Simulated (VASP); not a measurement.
# InPd in VASP: further runs, part 2 of 2

VASP 6.6.1.

### Step 3. Single point, PBE (atoms displaced along a vibrational mode, the cell strained)

INCAR

```
ALGO = Fast
EDIFF = 1E-6
ENCUT = 520
GGA = PE
ISIF = 2
ISMEAR = 0
LASPH = True
LCHARG = False
LREAL = False
LWAVE = False
NBANDS = 18
NELM = 80
PREC = Accurate
SIGMA = 0.15
```

KPOINTS

```
k-points
0
Gamma
  14 14 14
```

POSCAR

```
InPd
1.0
    3.2280856910      0.0000000000      0.0000000000
    0.0000000000      3.2280856910      0.0000000000
    0.0000000000      0.0000000000      3.4596194059
In Pd
1 1
Direct
   -0.0053840416      0.0000000000      0.0000000000
    0.5058089164      0.5000000000      0.5000000000
```

Potentials or basis: VASP PAW PBE potentials, release 64 (In_d, Pd).

Command:

```console
$ cat potpaw_PBE.64/In_d/POTCAR potpaw_PBE.64/Pd/POTCAR > POTCAR
$ mpirun -np 1 vasp_std > vasp.out
```

OUTCAR:

```text
EDIFF = 1E-6
   ENCUT = 520
   GGA = PE
   ISIF = 2
   ISMEAR = 0
   LASPH = True
   LREAL = False
   NELM = 80
   PREC = Accurate

 ion  position               nearest neighbor table
   1  0.995  0.000  0.000-   2 2.84   2 2.84   2 2.84   2 2.84   2 2.88   2 2.88   2 2.88   2 2.88

   2  0.506  0.500  0.500-   1 2.84   1 2.84   1 2.84   1 2.84   1 2.88   1 2.88   1 2.88   1 2.88

  LATTYP: Found a simple tetragonal cell.
 ALAT       =     3.2280856910
 C/A-ratio  =     1.0717247735

  Lattice vectors:

 A1 = (   3.2280856910,   0.0000000000,   0.0000000000)
 A2 = (   0.0000000000,   3.2280856910,   0.0000000000)
 A3 = (   0.0000000000,   0.0000000000,   3.4596194059)

Analysis of symmetry for initial positions (statically):
=====================================================================
 Subroutine PRICEL returns:
 Original cell was already a primitive cell.

 Routine SETGRP: Setting up the symmetry group for a
 simple tetragonal supercell.

 Subroutine GETGRP returns: Found  4 space group operations
 (whereof  4 operations were pure point group operations)
 out of a pool of 16 trial point group operations.

The static configuration has the point symmetry C_2v.

Analysis of symmetry for dynamics (positions and initial velocities):
=====================================================================
 Subroutine PRICEL returns:
 Original cell was already a primitive cell.

 Routine SETGRP: Setting up the symmetry group for a
 simple tetragonal supercell.

 Subroutine GETGRP returns: Found  4 space group operations
 (whereof  4 operations were pure point group operations)
 out of a pool of 16 trial point group operations.

The dynamic configuration has the point symmetry C_2v.

 Subroutine INISYM returns: Found  4 space group operations
 (whereof  4 operations are pure point group operations),
 and found     1 'primitive' translations

----------------------------------------------------------------------------------------

                                     Primitive cell

  volume of cell :      36.0511

  direct lattice vectors                    reciprocal lattice vectors
     3.228085691  0.000000000  0.000000000     0.309781120  0.000000000  0.000000000
     0.000000000  3.228085691  0.000000000     0.000000000  0.309781120  0.000000000
     0.000000000  0.000000000  3.459619406     0.000000000  0.000000000  0.289049136

  length of vectors
     3.228085691  3.228085691  3.459619406     0.309781120  0.309781120  0.289049136

  position of ions in fractional coordinates (direct lattice)
     0.994615958  0.000000000  0.000000000
     0.505808916  0.500000000  0.500000000

  ion indices of the primitive-cell ions
   primitive index   ion index
                 1           1
                 2           2

----------------------------------------------------------------------------------------

 KPOINTS: k-points

Automatic generation of k-mesh.
 Grid dimensions read from file:
 generate k-points for:   14   14   14

 Generating k-lattice:

  Cartesian coordinates                     Fractional coordinates (reciprocal lattice)
     0.022127223  0.000000000  0.000000000     0.071428571  0.000000000  0.000000000
     0.000000000  0.022127223  0.000000000     0.000000000  0.071428571  0.000000000
     0.000000000  0.000000000  0.020646367     0.000000000  0.000000000  0.071428571

  Length of vectors
     0.022127223  0.022127223  0.020646367

  Shift w.r.t. Gamma in fractional coordinates (k-lattice)
     0.000000000  0.000000000  0.000000000

 Subroutine IBZKPT returns following result:
 ===========================================

 Found    512 irreducible k-points:

 Following reciprocal coordinates:
            Coordinates               Weight
  0.000000  0.000000  0.000000      1.000000
  0.071429  0.000000  0.000000      2.000000
  0.000000  0.071429  0.000000      2.000000
  0.142857  0.000000  0.000000      2.000000
  0.000000  0.142857  0.000000      2.000000
  0.214286  0.000000  0.000000      2.000000
[... 16 lines left out ...]
  0.357143  0.071429  0.000000      4.000000
 -0.071429  0.357143  0.000000      4.000000
 [... further k-points ...]
   k-points           NKPTS =    512   k-points in BZ     NKDIM =    512   number of bands    NBANDS=     18
   number of dos      NEDOS =    301   number of ions     NIONS =      2
   total plane-waves  NPLWV =  16128
   dimension x,y,z NGX =    24 NGY =   24 NGZ =   28
   dimension x,y,z NGXF=    48 NGYF=   48 NGZF=   56
   ions per type =               1   1
   NGX,Y,Z   is equivalent  to a cutoff of  12.36, 12.36, 13.45 a.u.
   NGXF,Y,Z  is equivalent  to a cutoff of  24.72, 24.72, 26.91 a.u.
 SYSTEM =  unknown system
   PREC   = accura    normal or accurate (medium, high low for compatibility)
   ISTART =      0    job   : 0-new  1-cont  2-samecut
   ICHARG =      2    charge: 1-file 2-atom 10-const
   ISPIN  =      1    spin polarized calculation?
   LNONCOLLINEAR =      F non collinear calculations
   LSORBIT =      F    spin-orbit coupling
   LASPH  =      T    aspherical Exc in radial PAW
   ENCUT  =  520.0 eV  38.22 Ry    6.18 a.u.   6.00  6.00  6.43*2*pi/ulx,y,z
   NELM   =     80;   NELMIN=  2; NELMDL= -5     # of ELM steps
   EDIFF  = 0.1E-05   stopping-criterion for ELM
   LREAL  =      F    real-space projection
   EDIFFG = 0.1E-04   stopping-criterion for IOM
   NSW    =      0    number of steps for IOM
   IBRION =     -1    ionic relax: 0-MD 1-quasi-New 2-CG
   NFREE  =      0    steps in history (QN), initial steepest desc. (CG)
   ISIF   =      2    stress and relaxation
   ISYM   =      2    0-nonsym 1-usesym 2-fastsym
   POTIM  = 0.5000    time-step for ionic-motion
   TEBEG  =    0.0;   TEEND  =   0.0 temperature during run
   PSTRESS=    0.0 pullay stress
   NELECT =      23.0000    total number of electrons
   NUPDOWN=      -1.0000    fix difference up-down
   EMIN   =  10.00;   EMAX   =-10.00  energy-range for DOS
   EFERMI =   0.00;   METHOD = LEGACY
   ISMEAR =     0;   SIGMA  =   0.15  broadening in eV -4-tet -1-fermi 0-gaus
   EFERMI_NEDOS =   21; number of points for ismear=-14 and -15
   IALGO  =     68    algorithm
   IMIX   =      4    mixing-type and parameters
     AMIX     =   0.40;   BMIX     =  1.00
     AMIX_MAG =   1.60;   BMIX_MAG =  1.00
  volume/ion in A,a.u.               =      18.03       121.64
  Fermi-wavevector in a.u.,A,eV,Ry     =   1.409325  2.663239 27.023868  1.986198
  Thomas-Fermi vector in A             =   2.531393
   LORBIT       =      0    0 simple, 1 ext, 2 COOP (PROOUT), +10 PAW based schemes
   GGA     = PE    functional components
   LHFCALC =     F    Hartree Fock is set to
   AEXX    =    0.0000 exact exchange contribution
   IVDW    =     0    specifies the selected vdW correction
   LEPSILON=     F    determine dielectric tensor
   LRPA    =     F    only Hartree local field effects (RPA)
 non-spin polarized calculation
 RMM-DIIS sequential band-by-band and
 Gauss-broadening in eV      SIGMA  =   0.15
  energy-cutoff  :      520.00
  volume of cell :       36.05
 maximum number of plane-waves:       996
   NGX = 13   NGY = 13   NGZ = 13

 number of electron      23.0000001 magnetization

 Free energy of the ion-electron system (eV)
  ---------------------------------------------------
  ext. energy  EPLUGINS =         0.00000000
  ---------------------------------------------------
  free energy    TOTEN  =        -8.74059828 eV

  energy without entropy =       -8.73137537  energy(sigma->0) =       -8.73598682

 E-fermi :  10.0844     XC(G=0): -12.0675

 val. band max:       10.0700201672   @ k =   0.4286   0.3571   0.4286
 cond. band min:      10.0881695635   @ k =   0.3571   0.0714   0.2857
 fundamental gap:      0.0181493963
 Fermi energy:        10.0844485564

 k-point     1 :       0.0000    0.0000    0.0000
  band No.  band energies     occupation
      1      -4.8982      2.00000
      2      -4.8074      2.00000
      3      -4.4766      2.00000
      4      -4.4763      2.00000
      5      -4.4400      2.00000
      6       0.2183      2.00000
[... 10 lines left out ...]
     17      20.8638      0.00000
     18      25.2968      0.00000

 k-point     2 :       0.0714    0.0000    0.0000
  band No.  band energies     occupation
      1      -4.8843      2.00000
      2      -4.7993      2.00000
      3      -4.4829      2.00000
      4      -4.4749      2.00000
      5      -4.4463      2.00000
      6       0.3007      2.00000
[... 10 lines left out ...]
     17      21.4537      0.00000
     18      25.3137      0.00000
[... 442 lines left out ...]
 k-point    24 :      -0.0714    0.3571    0.0000
  band No.  band energies     occupation
      1      -4.7769      2.00000
      2      -4.5846      2.00000
      3      -4.5556      2.00000
      4      -4.5488      2.00000
      5      -4.4582      2.00000
      6       2.3151      2.00000
[... 10 lines left out ...]
     17      21.9520      0.00000
     18      21.9688      0.00000

 [... further k-points ...]
[... 5 lines left out ...]
  --------------------------------------------------------------------------------------
  -------------------------------------------------------------------------------------
  Total        0.2080590      0.2162379     -0.1867059      0.0000000      0.0000000      0.0000000
  in kB        9.2465257      9.6100136     -8.2975556      0.0000000      0.0000000      0.0000000
  external PRESSURE =       3.5196613 kB  Pullay stress =       0.0000000 kB

 VOLUME and BASIS-vectors are now :
 -----------------------------------------------------------------------------
  energy-cutoff  :      520.00
  volume of cell :       36.05
      direct lattice vectors                 reciprocal lattice vectors
     3.228085691  0.000000000  0.000000000     0.309781120  0.000000000  0.000000000
     0.000000000  3.228085691  0.000000000     0.000000000  0.309781120  0.000000000
     0.000000000  0.000000000  3.459619406     0.000000000  0.000000000  0.289049136

 POSITION                                       TOTAL-FORCE (eV/Angst)
 -----------------------------------------------------------------------------------
      3.21071      0.00000      0.00000         0.119473      0.000000      0.000000
      1.63279      1.61404      1.72981        -0.119473      0.000000      0.000000
 -----------------------------------------------------------------------------------
    total drift:                                0.000445      0.000000     -0.000002

  FREE ENERGIE OF THE ION-ELECTRON SYSTEM (eV)
  ---------------------------------------------------
  free  energy   TOTEN  =        -8.7405982807 eV

  energy  without entropy=       -8.7313753687  energy(sigma->0) =       -8.73598682
```

stdout:

```text
POSCAR found type information on POSCAR InPd
 POSCAR found :  2 types and       2 ions
 scaLAPACK will be used
 LDA part: xc-table for (Slater+PW92), standard interpolation
 POSCAR, INCAR and KPOINTS ok, starting setup
 FFT: planning ... GRIDC
 FFT: planning ... GRID_SOFT
 FFT: planning ... GRID
 WAVECAR not read
 entering main loop
WARNING in EDDRMM: call to ZHEGV failed, returncode =   6  3     16
WARNING in EDDRMM: call to ZHEGV failed, returncode =   8  4     16
WARNING in EDDRMM: call to ZHEGV failed, returncode =   8  4     17
WARNING in EDDRMM: call to ZHEGV failed, returncode =   6  3     16
WARNING in EDDRMM: call to ZHEGV failed, returncode =   6  3     17
WARNING in EDDRMM: call to ZHEGV failed, returncode =   6  3     18
WARNING in EDDRMM: call to ZHEGV failed, returncode =   6  3     15
WARNING in EDDRMM: call to ZHEGV failed, returncode =   6  3     17
WARNING in EDDRMM: call to ZHEGV failed, returncode =   8  4     17
```

It took 4.2 min on 1 thread of Intel Xeon Platinum 8259CL at 2.50GHz (Skylake/Cascade Lake), shared host; peak memory 0.43 GiB.

Results:

* Free energy: -8.7406 eV
* Pressure: 0.4 GPa
* Largest force: 0.119 eV/Å
* Band gap on the k mesh: zero (an odd number of electrons rules out a gap without spin polarisation)

Forces in eV/Å, atoms in the order of the input:
```
In   0.119  0.000  0.000
Pd  -0.119  0.000  0.000
```

Caveat: the cell differs from its parent crystal (atoms displaced along a vibrational mode, the cell strained); spin-orbit coupling is left out, which moves the levels of the heavy elements.

### Step 4. Single point, PBE (atoms displaced along a vibrational mode)

INCAR

```
PREC = Accurate
ENCUT = 520
EDIFF = 1E-6
ISMEAR = 0
SIGMA = 0.15
LREAL = False
LASPH = True
NELM = 60
ALGO = Fast
ISIF = 2
LWAVE = False
LCHARG = True
GGA = PE
LELF = True
LVHAR = True
NBANDS = 18
```

KPOINTS

```
regular mesh
0
Gamma
  14 14 14
```

POSCAR

```
InPd
1.0
    3.3052635960      0.0000000000      0.0000000000
    0.0000000000      3.3052635960      0.0000000000
    0.0000000000      0.0000000000      3.3052635960
In Pd
1 1
Direct
   -0.0107680832      0.0000000000      0.0000000000
    0.5116178329      0.5000000000      0.5000000000
```

Command:

```console
$ cat potpaw_PBE.64/In_d/POTCAR potpaw_PBE.64/Pd/POTCAR > POTCAR
$ mpirun -np 1 vasp_std > vasp.out
```

Wall time 97 s (1 thread of Oxide Virtual Turin-like, shared host); peak memory 0.28 GiB.

The run converged. Its results:

- Free energy: -8.7420 eV
- Pressure: 0.3 GPa
- Largest force: 0.263 eV/Å
- Band gap on the k mesh: zero (an odd number of electrons rules out a gap without spin polarisation)

Forces on the atoms (eV/Å):
```
In   0.263  0.000  0.000
Pd  -0.263  0.000  0.000
```

Stress tensor (GPa, compression positive):
```
0.12 0.00 0.00
0.00 0.32 0.00
0.00 0.00 0.32
```

Levels at points of the mesh, in eV from the Fermi level:
```tsv
k point	band 10	band 11	band 12	band 13	band 14	band 15
(0.00, 0.00, 0.00)	-2.24	-2.24	4.14	4.14	4.17	9.00
(0.50, 0.00, 0.00)	-3.17	-2.31	-1.13	9.23	9.23	9.76
(0.00, 0.50, 0.00)	-3.16	-2.30	-1.13	9.09	9.27	9.87
(0.50, 0.50, 0.00)	-2.24	-2.22	-1.69	1.27	2.34	9.24
(0.00, 0.50, 0.50)	-2.21	-2.21	-1.69	1.27	2.34	9.25
(0.50, 0.50, 0.50)	-1.65	-0.22	3.63	3.63	3.73	4.25
```

Caveat: the cell differs from its parent crystal (atoms displaced along a vibrational mode); spin-orbit coupling is left out, which moves the levels of the heavy elements.

### Step 5. Summary

```tsv
cell	further INCAR settings	gap on the mesh (eV)	pressure (GPa)	largest force (eV/Å)
a = 3.382, b = 3.382, c = 3.151 Å, 2 atoms, atomic positions A	ALGO = Fast; EDIFF = 1e-07; NBANDS = 18	none	0.4	0.14
a = 3.228, b = 3.228, c = 3.460 Å, 2 atoms, atomic positions A	ALGO = Fast; EDIFF = 1e-06; NBANDS = 18	none	0.4	0.12
a = 3.305 Å, 2 atoms, atomic positions B	ALGO = Fast; EDIFF = 1e-06; NBANDS = 18	none	0.3	0.26
```

Alike in all rows: task single point; level PBE; potentials or basis VASP PAW PBE potentials, release 64 (In_d, Pd); no spin polarisation; k mesh 14 × 14 × 14; cutoff (eV) 520; smearing gaussian 0.15 eV.

Caveats: spin-orbit coupling is left out, which moves the levels of the heavy elements.

Total energies depend on the potentials used, so only differences within one code and one set of settings carry meaning.
